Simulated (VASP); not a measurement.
Crystal: BaHgI4.

```xyz
6
Lattice="7.0746 0.0000 0.0000 -3.5373 6.1268 0.0000 0.0000 0.0000 5.7378" Properties=species:S:1:pos:R:3 pbc="T T T"
Ba    0.0000    0.0000    0.0000
Hg    0.0000    4.0845    0.0000
I     3.5373    2.0423    0.0000
I    -1.7482    3.0752    2.8689
I     1.7482    3.0752    2.8689
I     0.0000    6.1032    2.8689
```

The cell was generated, and may not be a known phase.

* Program: VASP 6.6.1
* Task: relaxation of cell and atoms
* Functional: PBE
* Potentials or basis: VASP PAW PBE potentials, release 64 (Ba_sv, Hg, I)
* Cutoff: 500 eV
* k mesh: 2 × 2 × 2
* Occupations: gaussian, width 0.15 eV
* Spin: no spin polarisation

At the start: pressure 1.1 GPa; volume 41.45 Å³/atom.

Problem. How do energy, volume and symmetry change on relaxing?

Solution. Over 10 steps the energy falls by 253.7 meV/atom and the volume is 45.28 Å³/atom (+9.2 %); space group P-6m2 (No. 187, to 0.1 Å) before and after.

The path:
```csv
step,energy change (eV),largest force (eV/Å),pressure (GPa),volume (Å³)
1,0.0000,0.0093,1.05,248.70
2,-0.4890,0.0009,0.09,258.28
3,-1.0595,0.0119,-0.88,271.28
4,-1.4360,0.2206,-1.08,294.45
5,-1.4359,0.2084,-1.11,292.96
6,-1.4643,0.0808,0.48,273.12
7,-1.4978,0.1612,-0.25,281.56
8,-1.5149,0.0171,-0.14,276.99
9,-1.5184,0.1328,-0.05,274.06
10,-1.5221,0.0240,0.00,271.65
```

Final structure:
```yaml
crystal:
  lattice:
    - [6.58062, 0.00000, 0.00000]
    - [-3.29031, 5.69898, 0.00000]
    - [0.00000, 0.00000, 7.24354]
  atoms:
    - { symbol: Ba, position: [0.00000, 0.00000, 0.00000] }
    - { symbol: Hg, position: [0.33333, 0.66667, 0.00000] }
    - { symbol: I, position: [0.66667, 0.33333, 0.00000] }
    - { symbol: I, position: [0.00040, 0.50020, 0.50000] }
    - { symbol: I, position: [0.49980, 0.50020, 0.50000] }
    - { symbol: I, position: [0.49980, 0.99960, 0.50000] }
```

Caveat: the k points lie up to 0.55 Å⁻¹ apart in the final cell; a cell axis changed by over 15 % at a fixed basis, so the end point is rough.

Timing: the PBE cell relaxation behind this (6 atoms in its input) took 6.6 min of wall time on one MPI rank of Intel Xeon 8481C. Command: `mpirun -np 1 vasp_std > vasp.out`. The host was shared with other jobs.
